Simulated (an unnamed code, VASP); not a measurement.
**SiC2: VASP beside the unnamed code**

The input INCAR:

```
SYSTEM = SiC2
PREC = Accurate
ENCUT = 520
EDIFF = 1E-6
ISMEAR = 0
SIGMA = 0.1
LREAL = .False.
LASPH = .True.
NELM = 150
ALGO = Normal
ISIF = 2
LWAVE = .False.
LCHARG = .False.
ISPIN = 2
MAGMOM = 0 0 1 1 1 1
LORBIT = 11
GGA = PE
NBANDS = 25
```

Contents of KPOINTS:

```
Automatic mesh
0
Gamma
  8 4 2
  0 0 0
```

File POSCAR:

```
SiC2
1.0
    2.4567570812      0.0000000000      0.0000000000
    0.0000000000      4.2256248723      0.0000000000
   -0.6255264881      0.0000000000      9.5007599878
Si C
2 4
Direct
    0.7511875440      0.0000000000      0.9310161803
    0.7890851928      0.5000000000      0.0709242620
    0.4899452530      0.1612973658      0.4995804108
    0.9899134129      0.6613116238      0.4994488708
    0.9899134129      0.3386883762      0.4994488708
    0.4899452530      0.8387026342      0.4995804108
```

Input for the unnamed code:

```yaml
crystal:
  lattice:
    - [2.4567570812, 0.0, 0.0]
    - [0.0, 4.2256248723, 0.0]
    - [-0.6255264881, 0.0, 9.5007599878]
  atoms:
    - { symbol: Si, position: [0.751187544, 0.0, 0.9310161803] }
    - { symbol: Si, position: [0.7890851928, 0.5, 0.070924262] }
    - { symbol: C, position: [0.489945253, 0.1612973658, 0.4995804108], spin: 1.0 }
    - { symbol: C, position: [0.9899134129, 0.6613116238, 0.4994488708], spin: 1.0 }
    - { symbol: C, position: [0.9899134129, 0.3386883762, 0.4994488708], spin: 1.0 }
    - { symbol: C, position: [0.489945253, 0.8387026342, 0.4995804108], spin: 1.0 }
basis:
  ecutwfc: 420
kpoints:
  mp_grid: { grid: [8, 4, 2] }
hamiltonian:
  xc: pbe
scf:
  occupations: { method: gaussian, width: 0.1 }
  lower_state_search: "off"
output:
  forces: true
  stress: true
  eigenvalues: true
  populations: true
magnetization:
  spin_polarized: true
```

Change from the starting cell: the structure that the rattled cell fell into.

Alike in both runs: task single point; functional PBE; k mesh 8 × 4 × 2; occupations gaussian, width 0.1 eV; collinear spin.

```csv
,VASP,unnamed code
version,VASP 6.6.1,unnamed code
potentials or method,"VASP PAW PBE potentials, release 64 (Si, C)","scalar-relativistic, plane waves, PAW"
plane-wave cutoff (eV),520,420
valence electrons in the cell,24,24
```

```csv
,VASP,unnamed code,unnamed code less VASP
gap on the k mesh at the Fermi level (eV),none,none,-
pressure (GPa),0.6,0.5,-0.14
"traceless stress, the component that is largest in VASP (GPa)",4.02,3.89,-0.126
rms of the force components (eV/Å),1.453,1.453,-0.0009
net moment per atom (μB),0.00,0.00,0.000
```

Atom by atom the forces differ by 0.002 eV/Å (rms over components). A gap of «none» marks a metal or a gap that the smearing closes. The unnamed code's warnings: seeded moment not kept.

The k mesh is coarse, so the values compare programs but aren't converged.

Cost of the runs:

|  | VASP | unnamed code |
| --- | --- | --- |
| wall time | not given | 8.6 s |
| run on | 1 core | 1 thread |
| processor | Intel Xeon 6975P-C (Granite Rapids) | Intel Xeon 6975P-C (Granite Rapids) |
| launch command | `mpirun -np 1 vasp_std > vasp.out` | `dft run input.yaml --threads 1 --pin off --max-ram 2560MiB --backend cpu --events-out ev --progress --plain --runs-dir out` |

Each time is that of a single run on a host shared with other jobs, which can slow it. A run may also have computed things that aren't shown. The unnamed code was a development build. These times show the scale of the cost.
